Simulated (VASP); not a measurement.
# RbBi6 (Pm-3m) in VASP: single point with PBE

Aim: the single point of RbBi6 with PBE.

Everything below comes from runs of VASP 6.6.1. Logs are shortened: lines on timing, memory, paths and dates and some standing lists are left out, and cuts for length are marked.

## 1. The cell of the first run

The structure is cubic, space group Pm-3m (No. 221). Conventional cell: a = 7.715 Å, b = 7.715 Å, c = 7.715 Å, α = 90.00°, β = 90.00°, γ = 90.00°. Within 4.0 Å of Bi (site symmetry 4mm) lie 5 Bi at 3.07 to 3.28 Å.

The cell was generated, and may not be a known phase.

## 2. Single point, PBE

The input, INCAR:

```
PREC = Accurate
ENCUT = 520
EDIFF = 1E-6
ISMEAR = 0
SIGMA = 0.1
LREAL = F
LASPH = T
NELM = 100
ALGO = Normal
ISIF = 2
LWAVE = F
LCHARG = F
GGA = PE
NBANDS = 58
```

The input, KPOINTS:

```
Automatic mesh
0
Gamma
  6 6 6
```

The input, POSCAR:

```
RbBi6
1.0
    7.7147153536      0.0000000000      0.0000000000
    0.0000000000      7.7147153536      0.0000000000
    0.0000000000      0.0000000000      7.7147153536
Rb Bi
1 6
Direct
    0.0000000000      0.0000000000      0.0000000000
    0.8010065579      0.5000000000      0.5000000000
    0.1989934421      0.5000000000      0.5000000000
    0.5000000000      0.5000000000      0.8010065579
    0.5000000000      0.5000000000      0.1989934421
    0.5000000000      0.1989934421      0.5000000000
    0.5000000000      0.8010065579      0.5000000000
```

Potentials or basis: VASP PAW PBE potentials, release 64 (Rb_sv, Bi_d).

The run is started by

```console
$ cat potpaw_PBE.64/Rb_sv/POTCAR potpaw_PBE.64/Bi_d/POTCAR > POTCAR
$ mpirun -np 1 vasp_std > vasp.out
```

OUTCAR:

```text
PREC = Accurate
   ENCUT = 520
   EDIFF = 1E-6
   ISMEAR = 0
   LREAL = F
   LASPH = T
   NELM = 100
   ISIF = 2
   GGA = PE

 ion  position               nearest neighbor table
   1  0.000  0.000  0.000-
   2  0.801  0.500  0.500-   3 3.07   4 3.28   5 3.28   6 3.28   7 3.28
   3  0.199  0.500  0.500-   2 3.07   4 3.28   5 3.28   6 3.28   7 3.28
   4  0.500  0.500  0.801-   5 3.07   3 3.28   2 3.28   6 3.28   7 3.28
   5  0.500  0.500  0.199-   4 3.07   3 3.28   2 3.28   6 3.28   7 3.28
   6  0.500  0.199  0.500-   7 3.07   3 3.28   4 3.28   5 3.28   2 3.28
   7  0.500  0.801  0.500-   6 3.07   3 3.28   4 3.28   5 3.28   2 3.28

  LATTYP: Found a simple cubic cell.
 ALAT       =     7.7147153536

  Lattice vectors:

 A1 = (   7.7147153536,   0.0000000000,   0.0000000000)
 A2 = (   0.0000000000,   7.7147153536,   0.0000000000)
 A3 = (   0.0000000000,   0.0000000000,   7.7147153536)

Analysis of symmetry for initial positions (statically):
=====================================================================
 Subroutine PRICEL returns:
 Original cell was already a primitive cell.

 Routine SETGRP: Setting up the symmetry group for a
 simple cubic supercell.

 Subroutine GETGRP returns: Found 48 space group operations
 (whereof 48 operations were pure point group operations)
 out of a pool of 48 trial point group operations.

The static configuration has the point symmetry O_h .

Analysis of symmetry for dynamics (positions and initial velocities):
=====================================================================
 Subroutine PRICEL returns:
 Original cell was already a primitive cell.

 Routine SETGRP: Setting up the symmetry group for a
 simple cubic supercell.

 Subroutine GETGRP returns: Found 48 space group operations
 (whereof 48 operations were pure point group operations)
 out of a pool of 48 trial point group operations.

The dynamic configuration has the point symmetry O_h .

 Subroutine INISYM returns: Found 48 space group operations
 (whereof 48 operations are pure point group operations),
 and found     1 'primitive' translations

----------------------------------------------------------------------------------------

                                     Primitive cell

  volume of cell :     459.1554

  direct lattice vectors                    reciprocal lattice vectors
     7.714715354  0.000000000  0.000000000     0.129622410  0.000000000  0.000000000
     0.000000000  7.714715354  0.000000000     0.000000000  0.129622410  0.000000000
     0.000000000  0.000000000  7.714715354     0.000000000  0.000000000  0.129622410

  length of vectors
     7.714715354  7.714715354  7.714715354     0.129622410  0.129622410  0.129622410

  position of ions in fractional coordinates (direct lattice)
     0.000000000  0.000000000  0.000000000
     0.801006558  0.500000000  0.500000000
     0.198993442  0.500000000  0.500000000
     0.500000000  0.500000000  0.801006558
     0.500000000  0.500000000  0.198993442
     0.500000000  0.198993442  0.500000000
     0.500000000  0.801006558  0.500000000

  ion indices of the primitive-cell ions
   primitive index   ion index
                 1           1
                 2           2
                 3           3
                 4           4
                 5           5
                 6           6
                 7           7

----------------------------------------------------------------------------------------

 KPOINTS: Automatic mesh

Automatic generation of k-mesh.
 Grid dimensions read from file:
 generate k-points for:    6    6    6

 Generating k-lattice:

  Cartesian coordinates                     Fractional coordinates (reciprocal lattice)
     0.021603735  0.000000000  0.000000000     0.166666667  0.000000000  0.000000000
     0.000000000  0.021603735  0.000000000     0.000000000  0.166666667  0.000000000
     0.000000000  0.000000000  0.021603735     0.000000000  0.000000000  0.166666667

  Length of vectors
     0.021603735  0.021603735  0.021603735

  Shift w.r.t. Gamma in fractional coordinates (k-lattice)
     0.000000000  0.000000000  0.000000000

 Subroutine IBZKPT returns following result:
 ===========================================

 Found     20 irreducible k-points:

 Following reciprocal coordinates:
            Coordinates               Weight
  0.000000  0.000000  0.000000      1.000000
  0.166667  0.000000  0.000000      6.000000
  0.333333  0.000000  0.000000      6.000000
  0.500000  0.000000  0.000000      3.000000
  0.166667  0.166667  0.000000     12.000000
  0.333333  0.166667  0.000000     24.000000
[... 12 lines left out ...]
  0.500000  0.500000  0.333333      6.000000
  0.500000  0.500000  0.500000      1.000000
   k-points           NKPTS =     20   k-points in BZ     NKDIM =     20   number of bands    NBANDS=     58
   number of dos      NEDOS =    301   number of ions     NIONS =      7
   total plane-waves  NPLWV = 216000
   dimension x,y,z NGX =    60 NGY =   60 NGZ =   60
   dimension x,y,z NGXF=   120 NGYF=  120 NGZF=  120
   ions per type =               1   6
   NGX,Y,Z   is equivalent  to a cutoff of  12.93, 12.93, 12.93 a.u.
   NGXF,Y,Z  is equivalent  to a cutoff of  25.86, 25.86, 25.86 a.u.
 SYSTEM =  unknown system
   PREC   = accura    normal or accurate (medium, high low for compatibility)
   ISTART =      0    job   : 0-new  1-cont  2-samecut
   ICHARG =      2    charge: 1-file 2-atom 10-const
   ISPIN  =      1    spin polarized calculation?
   LNONCOLLINEAR =      F non collinear calculations
   LSORBIT =      F    spin-orbit coupling
   LASPH  =      T    aspherical Exc in radial PAW
   ENCUT  =  520.0 eV  38.22 Ry    6.18 a.u.  14.34 14.34 14.34*2*pi/ulx,y,z
   NELM   =    100;   NELMIN=  2; NELMDL= -5     # of ELM steps
   EDIFF  = 0.1E-05   stopping-criterion for ELM
   LREAL  =      F    real-space projection
   EDIFFG = 0.1E-04   stopping-criterion for IOM
   NSW    =      0    number of steps for IOM
   IBRION =     -1    ionic relax: 0-MD 1-quasi-New 2-CG
   NFREE  =      0    steps in history (QN), initial steepest desc. (CG)
   ISIF   =      2    stress and relaxation
   ISYM   =      2    0-nonsym 1-usesym 2-fastsym
   POTIM  = 0.5000    time-step for ionic-motion
   TEBEG  =    0.0;   TEEND  =   0.0 temperature during run
   PSTRESS=    0.0 pullay stress
   NELECT =      99.0000    total number of electrons
   NUPDOWN=      -1.0000    fix difference up-down
   EMIN   =  10.00;   EMAX   =-10.00  energy-range for DOS
   EFERMI =   0.00;   METHOD = LEGACY
   ISMEAR =     0;   SIGMA  =   0.10  broadening in eV -4-tet -1-fermi 0-gaus
   EFERMI_NEDOS =   21; number of points for ismear=-14 and -15
   IALGO  =     38    algorithm
   IMIX   =      4    mixing-type and parameters
     AMIX     =   0.40;   BMIX     =  1.00
     AMIX_MAG =   1.60;   BMIX_MAG =  1.00
  volume/ion in A,a.u.               =      65.59       442.65
  Fermi-wavevector in a.u.,A,eV,Ry     =   0.981673  1.855092 13.111676  0.963681
  Thomas-Fermi vector in A             =   2.112697
   LORBIT       =      0    0 simple, 1 ext, 2 COOP (PROOUT), +10 PAW based schemes
   GGA     = PE    functional components
   LHFCALC =     F    Hartree Fock is set to
   AEXX    =    0.0000 exact exchange contribution
   IVDW    =     0    specifies the selected vdW correction
   LEPSILON=     F    determine dielectric tensor
   LRPA    =     F    only Hartree local field effects (RPA)
 non-spin polarized calculation
 Gauss-broadening in eV      SIGMA  =   0.10
  energy-cutoff  :      520.00
  volume of cell :      459.16
 maximum number of plane-waves:     12408
 NGX is ok and might be reduce to    60

 number of electron      98.9999954 magnetization

 Free energy of the ion-electron system (eV)
  ---------------------------------------------------
  ext. energy  EPLUGINS =         0.00000000
  ---------------------------------------------------
  free energy    TOTEN  =       -22.09415903 eV

  energy without entropy =      -22.06267703  energy(sigma->0) =      -22.07841803

 E-fermi :   1.7834     XC(G=0):  -6.3602

 val. band max:        1.7521743598   @ k =   0.1667   0.1667   0.0000
 cond. band min:       1.7891280551   @ k =   0.3333   0.1667   0.0000
 fundamental gap:      0.0369536953
 Fermi energy:         1.7834060854

 k-point     1 :       0.0000    0.0000    0.0000
  band No.  band energies     occupation
      1     -27.5579      2.00000
      2     -21.2462      2.00000
      3     -21.1164      2.00000
      4     -21.1164      2.00000
      5     -21.0919      2.00000
      6     -21.0919      2.00000
[... 50 lines left out ...]
     57       4.5904      0.00000
     58       4.5904      0.00000

 k-point     2 :       0.1667    0.0000    0.0000
  band No.  band energies     occupation
      1     -27.5579      2.00000
      2     -21.2409      2.00000
      3     -21.1334      2.00000
      4     -21.1164      2.00000
      5     -21.1064      2.00000
      6     -21.1064      2.00000
[... 50 lines left out ...]
     57       4.7168      0.00000
     58       4.7556      0.00000

 k-point     3 :       0.3333    0.0000    0.0000
  band No.  band energies     occupation
      1     -27.5579      2.00000
      2     -21.2270      2.00000
      3     -21.1592      2.00000
      4     -21.1208      2.00000
      5     -21.1208      2.00000
      6     -21.1164      2.00000
[... 972 lines left out ...]
      3     -21.1681      2.00000
      4     -21.1681      2.00000
      5     -21.1567      2.00000
      6     -21.1497      2.00000
[... 50 lines left out ...]
     57       3.1754      0.00000
     58       4.9163      0.00000

 k-point    20 :       0.5000    0.5000    0.5000
  band No.  band energies     occupation
      1     -27.5580      2.00000
      2     -21.1661      2.00000
      3     -21.1661      2.00000
      4     -21.1661      2.00000
      5     -21.1566      2.00000
      6     -21.1566      2.00000
[... 50 lines left out ...]
     57       3.0483      0.00000
     58       4.9831      0.00000

------------------------ aborting loop because EDIFF is reached ----------------------------------------

  FORCE on cell =-STRESS in cart. coord.  units (eV):
  Direction    XX          YY          ZZ          XY          YZ          ZX
  --------------------------------------------------------------------------------------
  -------------------------------------------------------------------------------------
  Total       -0.1102785     -0.1102785     -0.1102785      0.0000000      0.0000000      0.0000000
  in kB       -0.3848060     -0.3848060     -0.3848060      0.0000000      0.0000000      0.0000000
  external PRESSURE =      -0.3848060 kB  Pullay stress =       0.0000000 kB

 VOLUME and BASIS-vectors are now :
 -----------------------------------------------------------------------------
  energy-cutoff  :      520.00
  volume of cell :      459.16
      direct lattice vectors                 reciprocal lattice vectors
     7.714715354  0.000000000  0.000000000     0.129622410  0.000000000  0.000000000
     0.000000000  7.714715354  0.000000000     0.000000000  0.129622410  0.000000000
     0.000000000  0.000000000  7.714715354     0.000000000  0.000000000  0.129622410

 POSITION                                       TOTAL-FORCE (eV/Angst)
 -----------------------------------------------------------------------------------
      0.00000      0.00000      0.00000         0.000000      0.000000      0.000000
      6.17954      3.85736      3.85736         0.001956      0.000000      0.000000
      1.53518      3.85736      3.85736        -0.001956     -0.000000     -0.000000
      3.85736      3.85736      6.17954         0.000000     -0.000000      0.001956
      3.85736      3.85736      1.53518         0.000000      0.000000     -0.001956
      3.85736      1.53518      3.85736         0.000000     -0.001956     -0.000000
      3.85736      6.17954      3.85736         0.000000      0.001956      0.000000
 -----------------------------------------------------------------------------------
    total drift:                                0.000000      0.000000      0.000000

  FREE ENERGIE OF THE ION-ELECTRON SYSTEM (eV)
  ---------------------------------------------------
  free  energy   TOTEN  =       -22.0941590315 eV

  energy  without entropy=      -22.0626770338  energy(sigma->0) =      -22.07841803
```

Wall time 17 min (1 thread of AMD EPYC 7R13 (Zen 3), shared host); peak memory 0.7 GiB.

Results:

- Free energy: -22.0942 eV
- Pressure: 0.0 GPa
- Band gap on the k mesh: zero (an odd number of electrons rules out a gap without spin polarisation)

Caveat: spin-orbit coupling is left out, which moves the levels of the heavy elements.

The gap in the log of VASP goes by the Fermi energy; the results here count the filled bands.